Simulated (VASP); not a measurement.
# PbSe (Fm-3m) in VASP: notebook

The runs below take PbSe through single point, relaxation of the atoms, with LDA.

All numbers are computed with VASP 6.6.1; they aren't measurements. Logs are shortened: lines on timing, memory, paths and dates and some standing lists are left out, and cuts for length are marked.

**1. The cell of the first run**

The structure is cubic, space group Fm-3m (No. 225). The conventional cell has a = 5.980 Å, b = 5.980 Å, c = 5.980 Å, α = 90.00°, β = 90.00°, γ = 90.00°. Pb (site symmetry m-3m) has 6 Se at 2.99 Å within 3.9 Å. Within 3.9 Å of Se (site symmetry m-3m) lie 6 Pb at 2.99 Å.

**2. Single point, LDA (strained cell)**

File INCAR:

```
SYSTEM = PbSe
  PREC = Accurate
  ENCUT = 500
  EDIFF = 1E-6
  ISMEAR = 0
  SIGMA = 0.01
  LREAL = .FALSE.
  LASPH = .TRUE.
  NELM = 120
  ALGO = Normal
  ISIF = 2
  LWAVE = .FALSE.
  LCHARG = .FALSE.
  GGA = CA
  NBANDS = 17
  GGA_COMPAT = .FALSE.
```

File KPOINTS:

```
regular mesh
0
G
  8 8 8
  0 0 0
```

File POSCAR:

```
PbSe
1.0
    0.0000000000      2.9901624453      2.9901624453
    2.9901624453      0.0000000000      2.9901624453
    2.9901624453      2.9901624453      0.0000000000
Pb Se
1 1
Direct
    0.0000000000      0.0000000000      0.0000000000
    0.5000000000      0.5000000000      0.5000000000
```

Potentials or basis: VASP PAW LDA potentials, release 64 (Pb_d, Se).

The run is started by

```bash
> cat potpaw_LDA.64/Pb_d/POTCAR potpaw_LDA.64/Se/POTCAR > POTCAR
> mpirun -np 1 vasp_std > vasp.out
```

OUTCAR:

```text
SYSTEM = PbSe
   PREC = Accurate
   ENCUT = 500
   EDIFF = 1E-6
   ISMEAR = 0
   LREAL = .FALSE.
   LASPH = .TRUE.
   NELM = 120
   ISIF = 2
   GGA = CA

 ion  position               nearest neighbor table
   1  0.000  0.000  0.000-   2 2.99   2 2.99   2 2.99   2 2.99   2 2.99   2 2.99
   2  0.500  0.500  0.500-   1 2.99   1 2.99   1 2.99   1 2.99   1 2.99   1 2.99

  LATTYP: Found a face centered cubic cell.
 ALAT       =     5.9803248906

  Lattice vectors:

 A1 = (   0.0000000000,   2.9901624453,   2.9901624453)
 A2 = (   2.9901624453,   0.0000000000,   2.9901624453)
 A3 = (   2.9901624453,   2.9901624453,   0.0000000000)

Analysis of symmetry for initial positions (statically):
=====================================================================
 Subroutine PRICEL returns:
 Original cell was already a primitive cell.

 Routine SETGRP: Setting up the symmetry group for a
 face centered cubic supercell.

 Subroutine GETGRP returns: Found 48 space group operations
 (whereof 48 operations were pure point group operations)
 out of a pool of 48 trial point group operations.

The static configuration has the point symmetry O_h .

Analysis of symmetry for dynamics (positions and initial velocities):
=====================================================================
 Subroutine PRICEL returns:
 Original cell was already a primitive cell.

 Routine SETGRP: Setting up the symmetry group for a
 face centered cubic supercell.

 Subroutine GETGRP returns: Found 48 space group operations
 (whereof 48 operations were pure point group operations)
 out of a pool of 48 trial point group operations.

The dynamic configuration has the point symmetry O_h .

 Subroutine INISYM returns: Found 48 space group operations
 (whereof 48 operations are pure point group operations),
 and found     1 'primitive' translations

----------------------------------------------------------------------------------------

                                     Primitive cell

  volume of cell :      53.4705

  direct lattice vectors                    reciprocal lattice vectors
     0.000000000  2.990162445  2.990162445    -0.167214996  0.167214996  0.167214996
     2.990162445  0.000000000  2.990162445     0.167214996 -0.167214996  0.167214996
     2.990162445  2.990162445  0.000000000     0.167214996  0.167214996 -0.167214996

  length of vectors
     4.228728284  4.228728284  4.228728284     0.289624868  0.289624868  0.289624868

  position of ions in fractional coordinates (direct lattice)
     0.000000000  0.000000000  0.000000000
     0.500000000  0.500000000  0.500000000

  ion indices of the primitive-cell ions
   primitive index   ion index
                 1           1
                 2           2

----------------------------------------------------------------------------------------

 KPOINTS: regular mesh

Automatic generation of k-mesh.
 Grid dimensions read from file:
 generate k-points for:    8    8    8

 Generating k-lattice:

  Cartesian coordinates                     Fractional coordinates (reciprocal lattice)
    -0.020901874  0.020901874  0.020901874     0.125000000  0.000000000  0.000000000
     0.020901874 -0.020901874  0.020901874     0.000000000  0.125000000  0.000000000
     0.020901874  0.020901874 -0.020901874     0.000000000  0.000000000  0.125000000

  Length of vectors
     0.036203109  0.036203109  0.036203109

  Shift w.r.t. Gamma in fractional coordinates (k-lattice)
     0.000000000  0.000000000  0.000000000

 Subroutine IBZKPT returns following result:
 ===========================================

 Found     29 irreducible k-points:

 Following reciprocal coordinates:
            Coordinates               Weight
  0.000000  0.000000  0.000000      1.000000
  0.125000  0.000000  0.000000      8.000000
  0.250000  0.000000  0.000000      8.000000
  0.375000  0.000000  0.000000      8.000000
  0.500000  0.000000  0.000000      4.000000
  0.125000  0.125000  0.000000      6.000000
[... 16 lines left out ...]
  0.500000  0.250000  0.125000     48.000000
 -0.375000  0.250000  0.125000     24.000000
 [... further k-points ...]
   k-points           NKPTS =     29   k-points in BZ     NKDIM =     29   number of bands    NBANDS=     17
   number of dos      NEDOS =    301   number of ions     NIONS =      2
   total plane-waves  NPLWV =  32768
   dimension x,y,z NGX =    32 NGY =   32 NGZ =   32
   dimension x,y,z NGXF=    64 NGYF=   64 NGZF=   64
   ions per type =               1   1
   NGX,Y,Z   is equivalent  to a cutoff of  12.58, 12.58, 12.58 a.u.
   NGXF,Y,Z  is equivalent  to a cutoff of  25.16, 25.16, 25.16 a.u.
 SYSTEM =  PbSe
   PREC   = accura    normal or accurate (medium, high low for compatibility)
   ISTART =      0    job   : 0-new  1-cont  2-samecut
   ICHARG =      2    charge: 1-file 2-atom 10-const
   ISPIN  =      1    spin polarized calculation?
   LNONCOLLINEAR =      F non collinear calculations
   LSORBIT =      F    spin-orbit coupling
   LASPH  =      T    aspherical Exc in radial PAW
   ENCUT  =  500.0 eV  36.75 Ry    6.06 a.u.   7.71  7.71  7.71*2*pi/ulx,y,z
   NELM   =    120;   NELMIN=  2; NELMDL= -5     # of ELM steps
   EDIFF  = 0.1E-05   stopping-criterion for ELM
   LREAL  =      F    real-space projection
   EDIFFG = 0.1E-04   stopping-criterion for IOM
   NSW    =      0    number of steps for IOM
   IBRION =     -1    ionic relax: 0-MD 1-quasi-New 2-CG
   NFREE  =      0    steps in history (QN), initial steepest desc. (CG)
   ISIF   =      2    stress and relaxation
   ISYM   =      2    0-nonsym 1-usesym 2-fastsym
   POTIM  = 0.5000    time-step for ionic-motion
   TEBEG  =    0.0;   TEEND  =   0.0 temperature during run
   PSTRESS=    0.0 pullay stress
   NELECT =      20.0000    total number of electrons
   NUPDOWN=      -1.0000    fix difference up-down
   EMIN   =  10.00;   EMAX   =-10.00  energy-range for DOS
   EFERMI =   0.00;   METHOD = LEGACY
   ISMEAR =     0;   SIGMA  =   0.01  broadening in eV -4-tet -1-fermi 0-gaus
   EFERMI_NEDOS =   21; number of points for ismear=-14 and -15
   IALGO  =     38    algorithm
   IMIX   =      4    mixing-type and parameters
     AMIX     =   0.40;   BMIX     =  1.00
     AMIX_MAG =   1.60;   BMIX_MAG =  1.00
  volume/ion in A,a.u.               =      26.74       180.42
  Fermi-wavevector in a.u.,A,eV,Ry     =   1.179542  2.229011 18.930046  1.391319
  Thomas-Fermi vector in A             =   2.315851
   LORBIT       =      0    0 simple, 1 ext, 2 COOP (PROOUT), +10 PAW based schemes
   GGA     = CA    functional components
   LHFCALC =     F    Hartree Fock is set to
   AEXX    =    0.0000 exact exchange contribution
   IVDW    =     0    specifies the selected vdW correction
   LEPSILON=     F    determine dielectric tensor
   LRPA    =     F    only Hartree local field effects (RPA)
 non-spin polarized calculation
 Gauss-broadening in eV      SIGMA  =   0.01
  energy-cutoff  :      500.00
  volume of cell :       53.47
 maximum number of plane-waves:      1380
   NGX = 15   NGY = 15   NGZ = 15

 number of electron      20.0000003 magnetization

 Free energy of the ion-electron system (eV)
  ---------------------------------------------------
  ext. energy  EPLUGINS =         0.00000000
  ---------------------------------------------------
  free energy    TOTEN  =        -9.44804663 eV

  energy without entropy =       -9.44804663  energy(sigma->0) =       -9.44804663

 E-fermi :   5.8422     XC(G=0): -10.1645

 val. band max:        5.8017582244   @ k =   0.5000   0.0000   0.0000
 cond. band min:       5.8873412567   @ k =   0.5000   0.0000   0.0000
 fundamental gap:      0.0855830323
 Fermi energy:         5.8421942052

 k-point     1 :       0.0000    0.0000    0.0000
  band No.  band energies     occupation
      1     -11.1062      2.00000
      2     -11.1062      2.00000
      3     -11.1000      2.00000
      4     -11.1000      2.00000
      5     -11.1000      2.00000
      6      -8.4228      2.00000
[... 9 lines left out ...]
     16      12.1409      0.00000
     17      13.6129      0.00000

 k-point     2 :       0.1250    0.0000    0.0000
  band No.  band energies     occupation
      1     -11.1106      2.00000
      2     -11.1106      2.00000
      3     -11.0994      2.00000
      4     -11.0942      2.00000
      5     -11.0942      2.00000
      6      -8.2885      2.00000
[... 9 lines left out ...]
     16      12.5098      0.00000
     17      14.9639      0.00000

 k-point     3 :       0.2500    0.0000    0.0000
  band No.  band energies     occupation
      1     -11.1226      2.00000
      2     -11.1226      2.00000
      3     -11.0985      2.00000
      4     -11.0787      2.00000
      5     -11.0787      2.00000
      6      -7.9155      2.00000
[... 9 lines left out ...]
     16      13.4107      0.00000
     17      17.1628      0.00000

 k-point     4 :       0.3750    0.0000    0.0000
  band No.  band energies     occupation
      1     -11.1347      2.00000
      2     -11.1347      2.00000
      3     -11.0981      2.00000
      4     -11.0629      2.00000
      5     -11.0629      2.00000
      6      -7.4319      2.00000
[... 9 lines left out ...]
     16      14.7530      0.00000
     17      17.4880      0.00000
[... 343 lines left out ...]
      1     -11.1654      2.00000
      2     -11.1096      2.00000
      3     -11.1038      2.00000
      4     -11.0713      2.00000
      5     -11.0675      2.00000
      6      -7.5816      2.00000
[... 9 lines left out ...]
     16      15.4091      0.00000
     17      15.9135      0.00000

 k-point    23 :       0.5000    0.2500    0.1250
  band No.  band energies     occupation
      1     -11.1841      2.00000
      2     -11.1185      2.00000
      3     -11.0955      2.00000
      4     -11.0685      2.00000
      5     -11.0576      2.00000
      6      -7.1427      2.00000
[... 9 lines left out ...]
     16      15.7781      0.00000
     17      16.9811      0.00000

 k-point    24 :      -0.3750    0.2500    0.1250
  band No.  band energies     occupation
      1     -11.1908      2.00000
      2     -11.1230      2.00000
      3     -11.0874      2.00000
      4     -11.0730      2.00000
      5     -11.0523      2.00000
      6      -6.9207      2.00000
[... 9 lines left out ...]
     16      16.6676      0.00000
     17      16.7619      0.00000

 [... further k-points ...]

------------------------ aborting loop because EDIFF is reached ----------------------------------------

  FORCE on cell =-STRESS in cart. coord.  units (eV):
  Direction    XX          YY          ZZ          XY          YZ          ZX
  --------------------------------------------------------------------------------------
  -------------------------------------------------------------------------------------
  Total        0.6229760      0.6229760      0.6229760      0.0000000      0.0000000     -0.0000000
  in kB       18.6667016     18.6667016     18.6667016      0.0000000      0.0000000     -0.0000000
  external PRESSURE =      18.6667016 kB  Pullay stress =       0.0000000 kB

 VOLUME and BASIS-vectors are now :
 -----------------------------------------------------------------------------
  energy-cutoff  :      500.00
  volume of cell :       53.47
      direct lattice vectors                 reciprocal lattice vectors
     0.000000000  2.990162445  2.990162445    -0.167214996  0.167214996  0.167214996
     2.990162445  0.000000000  2.990162445     0.167214996 -0.167214996  0.167214996
     2.990162445  2.990162445  0.000000000     0.167214996  0.167214996 -0.167214996

 POSITION                                       TOTAL-FORCE (eV/Angst)
 -----------------------------------------------------------------------------------
      0.00000      0.00000      0.00000         0.000000     -0.000000      0.000000
      2.99016      2.99016      2.99016         0.000000      0.000000      0.000000
 -----------------------------------------------------------------------------------
    total drift:                                0.000000     -0.000000     -0.000000

  FREE ENERGIE OF THE ION-ELECTRON SYSTEM (eV)
  ---------------------------------------------------
  free  energy   TOTEN  =        -9.4480466295 eV

  energy  without entropy=       -9.4480466295  energy(sigma->0) =       -9.44804663
```

It took 15 s on 1 thread of Intel Xeon (Emerald Rapids), shared host; peak memory 0.17 GiB.

Results:

* Free energy: -9.4480 eV
* Pressure: 1.9 GPa
* Band gap on the k mesh: 0.09 eV

Caveat: the cell differs from its parent crystal (strained cell); spin-orbit coupling is left out, which moves the levels of the heavy elements. A k mesh can miss the band edges.

**3. Single point, LDA**

File INCAR:

```
SYSTEM = PbSe
PREC = Accurate
ENCUT = 500
EDIFF = 1E-6
ISMEAR = 0
SIGMA = 0.01
LREAL = .FALSE.
LASPH = .TRUE.
NELM = 120
ALGO = Normal
ISIF = 2
LWAVE = .FALSE.
LCHARG = .FALSE.
NBANDS = 17
GGA_COMPAT = .FALSE.
```

KPOINTS is that of step 2.

POSCAR is that of step 2.

Potentials or basis: VASP PAW LDA potentials, release 64 (Pb_d, Se).

The run is started by

```bash
> cat potpaw_LDA.64/Pb_d/POTCAR potpaw_LDA.64/Se/POTCAR > POTCAR
> mpirun -np 1 vasp_std > vasp.out
```

It took 14 s on 1 thread of Intel Xeon (Emerald Rapids), shared host; peak memory 0.17 GiB.

It converged, with:

* Free energy: -9.4480 eV
* Pressure: 1.9 GPa
* Band gap on the k mesh: 0.09 eV

Levels at points of the mesh, in eV from the valence-band top:
```
           k point  band 6  band 7  band 8  band 9  band 10  band 11  band 12  band 13  band 14  band 15
(0.00, 0.00, 0.00)  -14.22   -6.25   -2.18   -2.18    -2.18     4.77     4.77     4.77     6.34     6.34
(0.50, 0.00, 0.00)  -12.97   -9.27   -1.71   -1.71     0.00     0.09     1.46     1.46     8.52    10.11
(0.50, 0.50, 0.00)  -12.48   -7.57   -5.61   -3.69    -3.69     3.33     5.79     5.79     6.26    11.51
```

Caveat: spin-orbit coupling is left out, which moves the levels of the heavy elements.

**4. Relaxation of the atoms, LDA (strained cell)**

File INCAR:

```
PREC = Accurate
ENCUT = 450
EDIFF = 1E-7
ISMEAR = 0
SIGMA = 0.01
LREAL = F
LASPH = T
NELM = 120
ALGO = Normal
ISIF = 2
LWAVE = F
LCHARG = F
GGA = CA
IBRION = 2
NSW = 60
EDIFFG = -0.002
GGA_COMPAT = F
NELMIN = 4
```

File KPOINTS:

```
regular mesh
0
Gamma
  8 8 8
```

POSCAR is that of step 3.

Potentials or basis: VASP PAW LDA potentials, release 64 (Pb_d, Se).

The run is started by

```bash
> cat potpaw_LDA.64/Pb_d/POTCAR potpaw_LDA.64/Se/POTCAR > POTCAR
> mpirun -np 1 vasp_std > vasp.out
```

OUTCAR:

```text
PREC = Accurate
   ENCUT = 450
   EDIFF = 1E-7
   ISMEAR = 0
   LREAL = F
   LASPH = T
   NELM = 120
   ISIF = 2
   GGA = CA
   IBRION = 2
   NSW = 60
   EDIFFG = -0.002
   NELMIN = 4

 ion  position               nearest neighbor table
   1  0.000  0.000  0.000-   2 2.99   2 2.99   2 2.99   2 2.99   2 2.99   2 2.99
   2  0.500  0.500  0.500-   1 2.99   1 2.99   1 2.99   1 2.99   1 2.99   1 2.99

  LATTYP: Found a face centered cubic cell.
 ALAT       =     5.9803248906

  Lattice vectors:

[... 598 lines left out ...]

  FORCE on cell =-STRESS in cart. coord.  units (eV):
  Direction    XX          YY          ZZ          XY          YZ          ZX
  --------------------------------------------------------------------------------------
  -------------------------------------------------------------------------------------
  Total        0.6344691      0.6344691      0.6344691      0.0000000      0.0000000      0.0000000
  in kB       19.0110757     19.0110757     19.0110757      0.0000000      0.0000000      0.0000000
  external PRESSURE =      19.0110757 kB  Pullay stress =       0.0000000 kB

 VOLUME and BASIS-vectors are now :
 -----------------------------------------------------------------------------
  energy-cutoff  :      450.00
  volume of cell :       53.47
      direct lattice vectors                 reciprocal lattice vectors
     0.000000000  2.990162445  2.990162445    -0.167214996  0.167214996  0.167214996
     2.990162445  0.000000000  2.990162445     0.167214996 -0.167214996  0.167214996
     2.990162445  2.990162445  0.000000000     0.167214996  0.167214996 -0.167214996

 POSITION                                       TOTAL-FORCE (eV/Angst)
 -----------------------------------------------------------------------------------
      0.00000      0.00000      0.00000        -0.000000      0.000000      0.000000
      2.99016      2.99016      2.99016         0.000000     -0.000000     -0.000000
 -----------------------------------------------------------------------------------
    total drift:                               -0.000000      0.000000      0.000000

  FREE ENERGIE OF THE ION-ELECTRON SYSTEM (eV)
  ---------------------------------------------------
  free  energy   TOTEN  =        -9.4482523886 eV

  energy  without entropy=       -9.4482523886  energy(sigma->0) =       -9.44825239

 reached required accuracy - stopping structural energy minimisation
```

OSZICAR:

```text
N       E                     dE             d eps       ncg     rms          rms(c)
DAV:   1     0.152960884585E+03    0.15296E+03   -0.89936E+03   812   0.133E+03
DAV:   2     0.133773372796E+01   -0.15162E+03   -0.14856E+03   872   0.336E+02
DAV:   3    -0.944968893251E+01   -0.10787E+02   -0.10657E+02  1064   0.971E+01
DAV:   4    -0.968867651471E+01   -0.23899E+00   -0.23892E+00   892   0.178E+01
DAV:   5    -0.969708179890E+01   -0.84053E-02   -0.84052E-02  1084   0.317E+00    0.300E+00
DAV:   6    -0.945897169834E+01    0.23811E+00   -0.61556E-01  1226   0.685E+00    0.184E+00
DAV:   7    -0.944984576265E+01    0.91259E-02   -0.90606E-02   922   0.181E+00    0.908E-01
DAV:   8    -0.944841506346E+01    0.14307E-02   -0.72850E-03   968   0.111E+00    0.650E-02
DAV:   9    -0.944824149407E+01    0.17357E-03   -0.10366E-03  1198   0.366E-01    0.431E-02
DAV:  10    -0.944825539077E+01   -0.13897E-04   -0.81150E-05   878   0.814E-02    0.143E-02
DAV:  11    -0.944825228811E+01    0.31027E-05   -0.19411E-05  1174   0.526E-02    0.574E-03
DAV:  12    -0.944825240080E+01   -0.11270E-06   -0.14504E-06   998   0.131E-02    0.150E-03
DAV:  13    -0.944825238863E+01    0.12177E-07   -0.34849E-08   496   0.249E-03
   1 F= -.94482524E+01 E0= -.94482524E+01  d E =-.944825E+01
```

Wall time 16 s (1 thread of Intel Xeon (Emerald Rapids), shared host); peak memory 0.16 GiB.

What came out:

```
Free energy             : -9.4483 eV
Pressure after relaxing : 1.9 GPa
Band gap on the k mesh  : 0.09 eV
```

Final structure:
```xyz
2
Lattice="0.0000 2.9902 2.9902 2.9902 0.0000 2.9902 2.9902 2.9902 0.0000" Properties=species:S:1:pos:R:3 pbc="T T T"
Pb    0.0000    0.0000    0.0000
Se    2.9902    2.9902    2.9902
```

Caveat: the cell differs from its parent crystal (strained cell); the relaxation stopped at its first step, so nothing moved; spin-orbit coupling is left out, which moves the levels of the heavy elements.
